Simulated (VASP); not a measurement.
A run of VASP 6.6.1 is set up as follows.

INCAR

```
SYSTEM = RaSe
PREC = Accurate
ENCUT = 520
EDIFF = 1E-6
ISMEAR = 0
SIGMA = 0.05
LREAL = .False.
LASPH = .True.
NELM = 80
ALGO = Fast
ISIF = 2
LWAVE = .False.
LCHARG = .False.
GGA = PE
NBANDS = 15
```

Contents of KPOINTS:

```
Automatic mesh
0
Gamma
  8 8 8
  0 0 0
```

The input POSCAR:

```
RaSe
1.0
    4.2223814433      0.0000000000      0.0000000000
    0.0000000000      4.2223814433      0.0000000000
    0.0000000000      0.0000000000      4.2223814433
Ra Se
1 1
Direct
    0.0000000000      0.0000000000      0.0000000000
    0.5000000000      0.5000000000      0.5000000000
```

Potentials or basis: VASP PAW PBE potentials, release 64 (Ra_sv, Se).

Run with:

```bash
$ cat potpaw_PBE.64/Ra_sv/POTCAR potpaw_PBE.64/Se/POTCAR > POTCAR
$ mpirun -np 1 vasp_std > vasp.out
```

Q: What does it give for the pressure?

A: -2.8 GPa.

Q: Predict the band gap on the k mesh.

A: 1.74 eV (least direct gap 1.84 eV).

Caveat: spin-orbit coupling is left out, which moves the levels of the heavy elements. A k mesh can miss the band edges.

Time and hardware: the PBE single point behind this (2 atoms in its input) took 39 s of wall time on one MPI rank of AMD EPYC 7R43 (Zen 3). The host was shared, so the time is rough.
